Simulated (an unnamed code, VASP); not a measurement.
Two plane-wave programs on TaHg2

Contents of INCAR:

```
SYSTEM = TaHg2
PREC     = Accurate       ! precision mode
ENCUT    = 600            ! plane-wave cutoff, eV
EDIFF    = 1E-7           ! SCF threshold, eV
ISMEAR   = 0              ! smearing method
SIGMA    = 0.1            ! smearing width, eV
LREAL    = .FALSE.        ! projectors in reciprocal space
LASPH    = .TRUE.         ! aspherical terms in the spheres
NELM     = 100            ! most SCF steps
ALGO     = Fast           ! electronic algorithm
ISIF     = 3              ! what is computed and relaxed
LWAVE    = .FALSE.        ! write WAVECAR
LCHARG   = .FALSE.        ! write CHGCAR
GGA      = PE             ! functional
IBRION   = 2              ! ionic algorithm
NSW      = 90             ! ionic steps
EDIFFG   = -0.04          ! ionic threshold
```

File KPOINTS:

```
regular mesh
0
G
  6 6 4
  0 0 0
```

The input POSCAR:

```
TaHg2
1.0
    3.4333143900      0.0000000000      0.0000000000
   -1.7166572000      2.9733374800      0.0000000000
    0.0000000000      0.0000000000      7.3591572400
Ta Hg
1 2
Direct
    0.0000000000      0.0000000000      0.0000000000
    0.3333333300      0.6666666700      0.3302945100
    0.6666666700      0.3333333300      0.6697054900
```

Input for the unnamed code:

```yaml
crystal:
  lattice:
    - [3.43331439, 0.0, 0.0]
    - [-1.7166572, 2.97333748, 0.0]
    - [0.0, 0.0, 7.35915724]
  atoms:
    - { symbol: Ta, position: [0.0, 0.0, 0.0] }
    - { symbol: Hg, position: [0.33333333, 0.66666667, 0.33029451] }
    - { symbol: Hg, position: [0.66666667, 0.33333333, 0.66970549] }
basis:
  ecutwfc: 420
kpoints:
  mp_grid: { grid: [6, 6, 4] }
hamiltonian:
  xc: pbe
scf:
  occupations: { method: gaussian, width: 0.1 }
  lower_state_search: "off"
output:
  forces: true
  stress: true
  eigenvalues: true
relax:
  adjacent_minimum: "off"
  f_tol: 0.04
  max_steps: 70
  cell: { stress_tol: 0.4 }
```

Alike in both runs: task relaxation of cell and atoms; functional PBE; k mesh 6 × 6 × 4; occupations gaussian, width 0.1 eV; no spin polarisation.

|  | VASP | unnamed code |
| --- | --- | --- |
| version | VASP 6.6.1 | unnamed code |
| potentials or method | VASP PAW PBE potentials, release 64 (Ta_pv, Hg), cutoff 600 eV | scalar-relativistic, plane waves, PAW |
| valence electrons in the cell | 35 | 53 |

The unnamed code gave:

* gap on the k mesh at the Fermi level, each at its own relaxed structure (eV): none
* relaxed volume (Å³/atom): 20.38
* relaxed length of the cell vector where the two differ most in proportion (Å): 3.076

Task: Which values does VASP return?

Result: gap on the k mesh at the Fermi level, each at its own relaxed structure (eV): none; relaxed volume (Å³/atom): 20.54; relaxed length of the cell vector where the two differ most in proportion (Å): 3.085.

A gap of «none» marks a metal or a gap that the smearing closes. VASP's potentials hold 35 valence electrons a cell and the unnamed code's 53, so a difference there can come from the potentials and not from the codes.

Spin-orbit coupling is off throughout. Noted on VASP's run: the volume moved by over 15 %.

Cost of the runs:

- unnamed code: 36 s of wall time on 1 thread of an Intel Xeon at 2.5 GHz (Skylake/Cascade Lake), started by `dft run input.yaml --threads 1 --pin off --max-ram 2560MiB --backend cpu --events-out ev --progress --plain --runs-dir out`.

Each time is that of a single run on a shared host, so it is rough. The unnamed code's time covers its whole relaxation, of 6 steps. The unnamed code was a development build. These times show the scale of the cost.
